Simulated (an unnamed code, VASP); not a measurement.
**One calculation of LiCl, two programs**

```
Li Cl
1.0
     0.00000    2.57514    2.57514
     2.57514    0.00000    2.57514
     2.57514    2.57514    0.00000
Li Cl
1 1
Cartesian
  0.0000 0.0000 0.0000
  2.5751 2.5751 2.5751
```

Alike in both runs: task relaxation of cell and atoms; functional PBE; k mesh 8 × 8 × 8; no spin polarisation.

```csv
,VASP,unnamed code
version,VASP 6.6.1,unnamed code
potentials or method,"VASP PAW PBE potentials, release 64 (Li_sv, Cl)","scalar-relativistic, plane waves, PAW"
plane-wave cutoff (eV),750,420
occupations,"gaussian, width 0.01 eV",fixed
valence electrons in the cell,10,10
```

```csv
,VASP,unnamed code,unnamed code less VASP
"gap on the k mesh at the Fermi level, each at its own relaxed structure (eV)",6.28,6.26,-0.022
relaxed volume (Å³/atom),17.03,17.08,+0.050
relaxed length of the cell vector where the two differ most in proportion (Å),3.638,3.642,+0.0035
```

How long it took:

- unnamed code: 2.8 s of wall time on 1 thread of an Arm Neoverse N1, started by `dft run input.yaml --threads 1 --pin off --max-ram 2560MiB --backend cpu --events-out ev --progress --plain --runs-dir out`.

Each time is that of a single run on a host shared with other jobs, which can slow it. The unnamed code's time covers its whole relaxation, of 2 steps. The unnamed code was a development build.
